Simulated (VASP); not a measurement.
## BaTe: single point with PBE

Crystal: BaTe.

```
Ba Te
1.0
     4.89537    0.00000    0.00000
    -2.44769    4.23952    0.00000
     0.00000    0.00000    8.58407
Ba Te
2 2
Direct
  0.00000 0.00000 0.00000
  0.00000 0.00000 0.50000
  0.33333 0.66667 0.25000
  0.66667 0.33333 0.75000
```

```json
{
 "Program": "VASP 6.6.1",
 "Task": "single point",
 "Functional": "PBE",
 "Potentials or basis": "VASP PAW PBE potentials, release 64 (Ba_sv, Te)",
 "Cutoff": "520 eV",
 "k mesh": "6 × 6 × 4",
 "Occupations": "gaussian, width 0.01 eV",
 "Spin": "non-collinear spin, zero start, spin-orbit coupling",
 "Starting moments": "[[0.0, 0.0, 0.0], [0.0, 0.0, 0.0], [0.0, 0.0, 0.0], [0.0, 0.0, 0.0]] μB",
 "Dipole correction": "no",
 "Further INCAR settings": "ALGO = Normal; EDIFF = 1e-06; NBANDS = 46"
}
```

The pressure is 0.4 GPa and the net moment is 0.00 μB per cell. The valence electrons inside the program's atomic spheres are Ba 7.87; Te 3.46.

Stress tensor (GPa, compression positive):
```
0.35 0.00 0.00
0.00 0.35 0.00
0.00 0.00 0.44
```

Moments on the atoms (μB; x, y, z):
```
Ba  0.00 0.00 0.00
Ba  0.00 0.00 0.00
Te  0.00 0.00 0.00
Te  0.00 0.00 0.00
```

It took 12 min on 1 thread of AMD EPYC 7R13, with other jobs on the host, peak memory 0.74 GiB.
